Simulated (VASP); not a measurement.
# ZrH5 (P-3m1) in VASP: relaxation of cell and atoms with PBE

Aim: the relaxation of cell and atoms of ZrH5 with PBE.

Program: VASP 6.6.1. These are calculated values, not measurements. Logs are shortened: lines on timing, memory, paths and dates and some standing lists are left out, and cuts for length are marked.

### Step 1. The cell of the first run

Symmetry: P-3m1, No. 164, trigonal system. Conventional cell: a = 3.213 Å, b = 3.213 Å, c = 17.474 Å, α = 90.00°, β = 90.00°, γ = 120.00°. Zr (site symmetry 3m) has 7 H at 2.05 to 2.10 Å within 2.7 Å. Within 1.0 Å of H (site symmetry 3m) lie 1 H at 0.75 Å. Within 1.0 Å of H (site symmetry 3m) lie 1 H at 0.75 Å. Within 1.0 Å of H (site symmetry 3m) lie 1 H at 0.75 Å. Within 2.7 Å of H (site symmetry 3m) lie 4 Zr at 2.05 to 2.09 Å and 6 H at 2.22 to 2.63 Å. H (site symmetry 3m) has 3 Zr at 2.10 Å and 3 H at 2.63 Å within 2.8 Å.

### Step 2. Relaxation of cell and atoms, PBE

INCAR reads:

```
ALGO = Normal
EDIFF = 1E-7
EDIFFG = -0.01
ENCUT = 600
GGA = PE
IBRION = 2
ISIF = 3
ISMEAR = 0
LASPH = True
LCHARG = False
LREAL = False
LWAVE = False
NELM = 80
NSW = 100
PREC = Accurate
SIGMA = 0.1
```

KPOINTS reads:

```
k-points
0
Gamma
  12 12 2
```

POSCAR reads:

```
ZrH5
1.0
    3.2134127290      0.0000000000      0.0000000000
   -1.6067063645      2.7828970561      0.0000000000
    0.0000000000      0.0000000000     17.4736201066
Zr H
2 10
Direct
    0.3333333333      0.6666666667      0.0848577582
    0.6666666667      0.3333333333      0.9151422418
    0.6666666667      0.3333333333      0.6878739636
    0.6666666667      0.3333333333      0.6449617279
    0.0000000000      0.0000000000      0.4785509019
    0.0000000000      0.0000000000      0.5214490981
    0.3333333333      0.6666666667      0.3121260364
    0.3333333333      0.6666666667      0.3550382721
    0.3333333333      0.6666666667      0.9653498302
    0.0000000000      0.0000000000      0.1413805871
    0.6666666667      0.3333333333      0.0346501698
    0.0000000000      0.0000000000      0.8586194129
```

Potentials or basis: VASP PAW PBE potentials, release 64 (Zr_sv, H).

Started as:

```
$ cat potpaw_PBE.64/Zr_sv/POTCAR potpaw_PBE.64/H/POTCAR > POTCAR
$ mpirun -np 1 vasp_std > vasp.out
```

OUTCAR:

```text
EDIFF = 1E-7
   EDIFFG = -0.01
   ENCUT = 600
   GGA = PE
   IBRION = 2
   ISIF = 3
   ISMEAR = 0
   LASPH = True
   LREAL = False
   NELM = 80
   NSW = 100
   PREC = Accurate

 ion  position               nearest neighbor table
   1  0.333  0.667  0.085-  11 2.05  11 2.05  11 2.05   9 2.09  10 2.10  10 2.10  10 2.10   2 3.50
                             2 3.50   2 3.50
   2  0.667  0.333  0.915-   9 2.05   9 2.05   9 2.05  11 2.09  12 2.10  12 2.10  12 2.10   1 3.50
                             1 3.50   1 3.50
   3  0.667  0.333  0.688-   4 0.75
   4  0.667  0.333  0.645-   3 0.75
   5  0.000  0.000  0.479-   6 0.75
   6  0.000  0.000  0.521-   5 0.75
   7  0.333  0.667  0.312-   8 0.75
   8  0.333  0.667  0.355-   7 0.75
   9  0.333  0.667  0.965-   2 2.05   2 2.05   2 2.05   1 2.09
  10  0.000  0.000  0.141-   1 2.10   1 2.10   1 2.10
  11  0.667  0.333  0.035-   1 2.05   1 2.05   1 2.05   2 2.09
  12  0.000  0.000  0.859-   2 2.10   2 2.10   2 2.10

  LATTYP: Found a hexagonal cell.
 ALAT       =     3.2134127290
 C/A-ratio  =     5.4377142248

  Lattice vectors:

 A1 = (   3.2134127290,   0.0000000000,   0.0000000000)
 A2 = (  -1.6067063645,   2.7828970561,   0.0000000000)
 A3 = (   0.0000000000,   0.0000000000,  17.4736201066)

Analysis of symmetry for initial positions (statically):
=====================================================================
 Subroutine PRICEL returns:
 Original cell was already a primitive cell.

 Routine SETGRP: Setting up the symmetry group for a
 hexagonal supercell.

 Subroutine GETGRP returns: Found 12 space group operations
 (whereof 12 operations were pure point group operations)
 out of a pool of 24 trial point group operations.

The static configuration has the point symmetry D_3d.

Analysis of symmetry for dynamics (positions and initial velocities):
=====================================================================
 Subroutine PRICEL returns:
 Original cell was already a primitive cell.

 Routine SETGRP: Setting up the symmetry group for a
 hexagonal supercell.

 Subroutine GETGRP returns: Found 12 space group operations
 (whereof 12 operations were pure point group operations)
 out of a pool of 24 trial point group operations.

The dynamic configuration has the point symmetry D_3d.

 Subroutine INISYM returns: Found 12 space group operations
 (whereof 12 operations are pure point group operations),
 and found     1 'primitive' translations

----------------------------------------------------------------------------------------

                                     Primitive cell

  volume of cell :     156.2595

  direct lattice vectors                    reciprocal lattice vectors
     3.213412729  0.000000000  0.000000000     0.311195630  0.179668881  0.000000000
    -1.606706364  2.782897056  0.000000000     0.000000000  0.359337762  0.000000000
     0.000000000  0.000000000 17.473620107     0.000000000  0.000000000  0.057229126

  length of vectors
     3.213412729  3.213412729 17.473620107     0.359337762  0.359337762  0.057229126

  position of ions in fractional coordinates (direct lattice)
     0.333333333  0.666666667  0.084857758
     0.666666667  0.333333333  0.915142242
     0.666666667  0.333333333  0.687873964
     0.666666667  0.333333333  0.644961728
     0.000000000  0.000000000  0.478550902
     0.000000000  0.000000000  0.521449098
     0.333333333  0.666666667  0.312126036
     0.333333333  0.666666667  0.355038272
     0.333333333  0.666666667  0.965349830
     0.000000000  0.000000000  0.141380587
     0.666666667  0.333333333  0.034650170
     0.000000000  0.000000000  0.858619413

  ion indices of the primitive-cell ions
   primitive index   ion index
                 1           1
                 2           2
                 3           3
                 4           4
                 5           5
                 6           6
                 7           7
                 8           8
                 9           9
                10          10
                11          11
                12          12

----------------------------------------------------------------------------------------

 KPOINTS: k-points

Automatic generation of k-mesh.
 Grid dimensions read from file:
 generate k-points for:   12   12    2

 Generating k-lattice:

  Cartesian coordinates                     Fractional coordinates (reciprocal lattice)
     0.025932969  0.014972407  0.000000000     0.083333333 -0.000000000  0.000000000
     0.000000000  0.029944813  0.000000000     0.000000000  0.083333333  0.000000000
     0.000000000  0.000000000  0.028614563     0.000000000  0.000000000  0.500000000

  Length of vectors
     0.029944813  0.029944813  0.028614563

  Shift w.r.t. Gamma in fractional coordinates (k-lattice)
     0.000000000  0.000000000  0.000000000

 Subroutine IBZKPT returns following result:
 ===========================================

 Found     38 irreducible k-points:

 Following reciprocal coordinates:
            Coordinates               Weight
  0.000000  0.000000  0.000000      1.000000
  0.083333  0.000000  0.000000      6.000000
  0.166667 -0.000000  0.000000      6.000000
  0.250000  0.000000  0.000000      6.000000
  0.333333 -0.000000  0.000000      6.000000
  0.416667 -0.000000  0.000000      6.000000
[... 16 lines left out ...]
  0.250000  0.000000  0.500000      6.000000
  0.333333 -0.000000  0.500000      6.000000
 [... further k-points ...]
   k-points           NKPTS =     38   k-points in BZ     NKDIM =     38   number of bands    NBANDS=     24
   number of dos      NEDOS =    301   number of ions     NIONS =     12
   total plane-waves  NPLWV = 109760
   dimension x,y,z NGX =    28 NGY =   28 NGZ =  140
   dimension x,y,z NGXF=    56 NGYF=   56 NGZF=  280
   ions per type =               2  10
   NGX,Y,Z   is equivalent  to a cutoff of  14.49, 14.49, 13.32 a.u.
   NGXF,Y,Z  is equivalent  to a cutoff of  28.97, 28.97, 26.64 a.u.
 SYSTEM =  unknown system
   PREC   = accura    normal or accurate (medium, high low for compatibility)
   ISTART =      0    job   : 0-new  1-cont  2-samecut
   ICHARG =      2    charge: 1-file 2-atom 10-const
   ISPIN  =      1    spin polarized calculation?
   LNONCOLLINEAR =      F non collinear calculations
   LSORBIT =      F    spin-orbit coupling
   LASPH  =      T    aspherical Exc in radial PAW
   ENCUT  =  600.0 eV  44.10 Ry    6.64 a.u.   6.42  6.42 34.90*2*pi/ulx,y,z
   NELM   =     80;   NELMIN=  2; NELMDL= -5     # of ELM steps
   EDIFF  = 0.1E-06   stopping-criterion for ELM
   LREAL  =      F    real-space projection
   EDIFFG = -.1E-01   stopping-criterion for IOM
   NSW    =    100    number of steps for IOM
   IBRION =      2    ionic relax: 0-MD 1-quasi-New 2-CG
   NFREE  =      1    steps in history (QN), initial steepest desc. (CG)
   ISIF   =      3    stress and relaxation
   ISYM   =      2    0-nonsym 1-usesym 2-fastsym
   POTIM  = 0.5000    time-step for ionic-motion
   TEBEG  =    0.0;   TEEND  =   0.0 temperature during run
   PSTRESS=    0.0 pullay stress
   NELECT =      34.0000    total number of electrons
   NUPDOWN=      -1.0000    fix difference up-down
   EMIN   =  10.00;   EMAX   =-10.00  energy-range for DOS
   EFERMI =   0.00;   METHOD = LEGACY
   ISMEAR =     0;   SIGMA  =   0.10  broadening in eV -4-tet -1-fermi 0-gaus
   EFERMI_NEDOS =   21; number of points for ismear=-14 and -15
   IALGO  =     38    algorithm
   IMIX   =      4    mixing-type and parameters
     AMIX     =   0.40;   BMIX     =  1.00
     AMIX_MAG =   1.60;   BMIX_MAG =  1.00
  volume/ion in A,a.u.               =      13.02        87.87
  Fermi-wavevector in a.u.,A,eV,Ry     =   0.984658  1.860735 13.191560  0.969552
  Thomas-Fermi vector in A             =   2.115908
   LORBIT       =      0    0 simple, 1 ext, 2 COOP (PROOUT), +10 PAW based schemes
   GGA     = PE    functional components
   LHFCALC =     F    Hartree Fock is set to
   AEXX    =    0.0000 exact exchange contribution
   IVDW    =     0    specifies the selected vdW correction
   LEPSILON=     F    determine dielectric tensor
   LRPA    =     F    only Hartree local field effects (RPA)
 conjugate gradient relaxation of ions
 non-spin polarized calculation
 Gauss-broadening in eV      SIGMA  =   0.10
  energy-cutoff  :      600.00
  volume of cell :      156.26
 maximum number of plane-waves:      5261
 NGX is ok and might be reduce to    28
   NGX = 13   NGY = 13   NGZ = 69

--------------------------------------- Ionic step        1  -------------------------------------------

 number of electron      33.9999999 magnetization

 Free energy of the ion-electron system (eV)
  ---------------------------------------------------
  ext. energy  EPLUGINS =         0.00000000
  ---------------------------------------------------
  free energy    TOTEN  =       -53.05674376 eV

  energy without entropy =      -53.04884587  energy(sigma->0) =      -53.05279481

------------------------ aborting loop because EDIFF is reached ----------------------------------------

  FORCE on cell =-STRESS in cart. coord.  units (eV):
  Direction    XX          YY          ZZ          XY          YZ          ZX
  --------------------------------------------------------------------------------------
  -------------------------------------------------------------------------------------
  Total       -0.0093069     -0.0093069     -0.0384370     -0.0000000     -0.0000000      0.0000000
  in kB       -0.0954267     -0.0954267     -0.3941060     -0.0000000     -0.0000000      0.0000000
  external PRESSURE =      -0.1949864 kB  Pullay stress =       0.0000000 kB
[... 77 lines left out ...]
  energy  without entropy=      -53.0487912609  energy(sigma->0) =      -53.05273868

--------------------------------------- Ionic step        3  -------------------------------------------

 number of electron      33.9999999 magnetization

 Free energy of the ion-electron system (eV)
  ---------------------------------------------------
  ext. energy  EPLUGINS =         0.00000000
  ---------------------------------------------------
  free energy    TOTEN  =       -53.05675611 eV

  energy without entropy =      -53.04885894  energy(sigma->0) =      -53.05280753

 E-fermi :   0.7726     XC(G=0):  -7.0259

 val. band max:        0.7608722191   @ k =   0.3333   0.2500   0.0000
 cond. band min:       1.0073265462   @ k =   0.2500   0.2500   0.0000
 fundamental gap:      0.2464543271
 Fermi energy:         0.7726253150

 k-point     1 :       0.0000    0.0000    0.0000
  band No.  band energies     occupation
      1     -48.3188      2.00000
      2     -48.2902      2.00000
      3     -26.6847      2.00000
      4     -26.3841      2.00000
      5     -25.9244      2.00000
      6     -25.9244      2.00000
[... 637 lines left out ...]
     23       4.3424      0.00000
     24       4.6913      0.00000

 [... further k-points ...]

------------------------ aborting loop because EDIFF is reached ----------------------------------------

  FORCE on cell =-STRESS in cart. coord.  units (eV):
  Direction    XX          YY          ZZ          XY          YZ          ZX
  --------------------------------------------------------------------------------------
  -------------------------------------------------------------------------------------
  Total       -0.0077079     -0.0077079      0.0012163      0.0000000      0.0000000     -0.0000000
  in kB       -0.0790364     -0.0790364      0.0124715      0.0000000      0.0000000     -0.0000000
  external PRESSURE =      -0.0485337 kB  Pullay stress =       0.0000000 kB
[... 27 lines left out ...]
  FREE ENERGIE OF THE ION-ELECTRON SYSTEM (eV)
  ---------------------------------------------------
  free  energy   TOTEN  =       -53.0567561144 eV

  energy  without entropy=      -53.0488589359  energy(sigma->0) =      -53.05280753

 reached required accuracy - stopping structural energy minimisation
```

Wall time 5.8 min (1 thread of AMD EPYC 9R14 (Zen 4), shared host); peak memory 0.39 GiB.

What came out:

```
Free energy                  : -53.0568 eV
Energy gained by relaxing    : 0.0 meV/atom
Ionic steps                  : 3
Pressure after relaxing      : 0.0 GPa
Largest force after relaxing : 0.005 eV/Å
Band gap on the k mesh       : zero (bands 17 and 18 overlap by 0.73 eV)
```

Forces in eV/Å, atoms in the order of the input:
```
Zr   0.000  0.000  0.005
Zr   0.000  0.000 -0.005
H    0.000  0.000  0.001
H    0.000  0.000 -0.001
H    0.000  0.000 -0.001
H    0.000  0.000  0.001
H    0.000  0.000 -0.001
H    0.000  0.000  0.001
H    0.000  0.000  0.002
H    0.000  0.000  0.004
H    0.000  0.000 -0.002
H    0.000  0.000 -0.004
```

Final structure:
```
CELL_PARAMETERS angstrom
3.21338 0.00000 0.00000
-1.60669 2.78287 0.00000
0.00000 0.00000 17.47282
ATOMIC_POSITIONS crystal
Zr 0.33333 0.66667 0.08486
Zr 0.66667 0.33333 0.91514
H 0.66667 0.33333 0.68786
H 0.66667 0.33333 0.64497
H 0.00000 0.00000 0.47856
H 0.00000 0.00000 0.52144
H 0.33333 0.66667 0.31214
H 0.33333 0.66667 0.35503
H 0.33333 0.66667 0.96535
H 0.00000 0.00000 0.14138
H 0.66667 0.33333 0.03465
H 0.00000 0.00000 0.85862
```

Levels at points of the mesh, in eV from the Fermi level:
```
           k point  band 13  band 14  band 15  band 16  band 17  band 18  band 19  band 20  band 21  band 22
(0.00, 0.00, 0.00)    -6.20    -4.31    -3.21    -0.68     0.57     0.57     0.60     0.60     2.47     2.77
(0.50, 0.00, 0.00)    -5.56    -3.85    -3.79    -2.44    -1.11     1.20     2.09     2.40     2.84     4.79
(0.00, 0.00, 0.50)    -6.19    -4.31    -3.20    -0.68     0.57     0.57     0.60     0.60     2.72     2.77
(0.50, 0.00, 0.50)    -5.56    -3.85    -3.79    -2.44    -1.11     1.20     2.09     2.40     2.84     4.79
```

The gap in the log of VASP goes by the Fermi energy; the results here count the filled bands.